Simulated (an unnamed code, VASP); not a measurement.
Two plane-wave programs on MgO2

INCAR

```
SYSTEM = MgO2
PREC = Accurate
ENCUT = 840
EDIFF = 1E-6
ISMEAR = 0
SIGMA = 0.05
LREAL = .FALSE.
LASPH = .TRUE.
NELM = 120
ALGO = Normal
ISIF = 2
LWAVE = .FALSE.
LCHARG = .FALSE.
GGA = PS
NBANDS = 18
GGA_COMPAT = .FALSE.
```

Contents of KPOINTS:

```
regular mesh
0
G
  12 12 12
  0 0 0
```

Contents of POSCAR:

```
MgO2
1.0
    1.6849990668      0.9728346648      3.5813283468
   -1.6849990668      0.9728346648      3.5813283468
    0.0000000000     -1.9456693296      3.5813283468
Mg O
1 2
Direct
    0.0000000000      0.0000000000      0.0000000000
    0.4287860000      0.4287860000      0.4287860000
    0.5712140000      0.5712140000      0.5712140000
```

Input for the unnamed code:

```yaml
crystal:
  lattice:
    - [1.6849990668, 0.9728346648, 3.5813283468]
    - [-1.6849990668, 0.9728346648, 3.5813283468]
    - [0.0, -1.9456693296, 3.5813283468]
  atoms:
    - { symbol: Mg, position: [0.0, 0.0, 0.0] }
    - { symbol: O, position: [0.428786, 0.428786, 0.428786] }
    - { symbol: O, position: [0.571214, 0.571214, 0.571214] }
basis:
  ecutwfc: 420
kpoints:
  mp_grid: { grid: [12, 12, 12] }
hamiltonian:
  xc: pbesol
scf:
  occupations: { method: gaussian, width: 0.05 }
output:
  forces: true
  stress: true
  eigenvalues: true
```

Change from the starting cell: strain +0.050 along x and y, +0.025 along z, atoms carried along.

Alike in both runs: task single point; functional PBEsol; k mesh 12 × 12 × 12; occupations gaussian, width 0.05 eV; no spin polarisation.

```csv
,VASP,unnamed code
version,VASP 6.6.1,unnamed code
potentials or method,"VASP PAW PBE potentials, release 64 (Mg_sv, O)","scalar-relativistic, plane waves, PAW"
plane-wave cutoff (eV),840,420
valence electrons in the cell,22,22
```

The unnamed code gave:

- gap on the k mesh at the Fermi level (eV): 1.86
- least direct gap on the mesh (eV): 1.86
- pressure (GPa): -15.1
- traceless stress, the component that is largest in VASP (GPa): -1.98
- rms of the force components (eV/Å): 0.192

Task: Estimate VASP's values.

Result: gap on the k mesh at the Fermi level (eV): 1.84; least direct gap on the mesh (eV): 1.84; pressure (GPa): -14.9; traceless stress, the component that is largest in VASP (GPa): -1.48; rms of the force components (eV/Å): 0.146.

VASP's potentials were made for PBE, not for PBEsol. Atom by atom the forces differ by 0.046 eV/Å (rms over components).

Time and hardware:

|  | unnamed code | VASP |
| --- | --- | --- |
| wall time | 5 s | not given |
| run on | 1 thread | 1 core |
| processor | Intel Xeon Platinum 8259CL (Skylake/Cascade Lake) | Intel Xeon Platinum 8488C (Sapphire Rapids) |
| launch command | `dft run input.yaml --threads 1 --pin off --max-ram 2560MiB --backend cpu --events-out ev --progress --plain --runs-dir out` | `mpirun -np 1 vasp_std > vasp.out` |

Each time is that of a single run on a shared host, so it is rough. A time includes anything else that the run computed. The unnamed code was a development build.
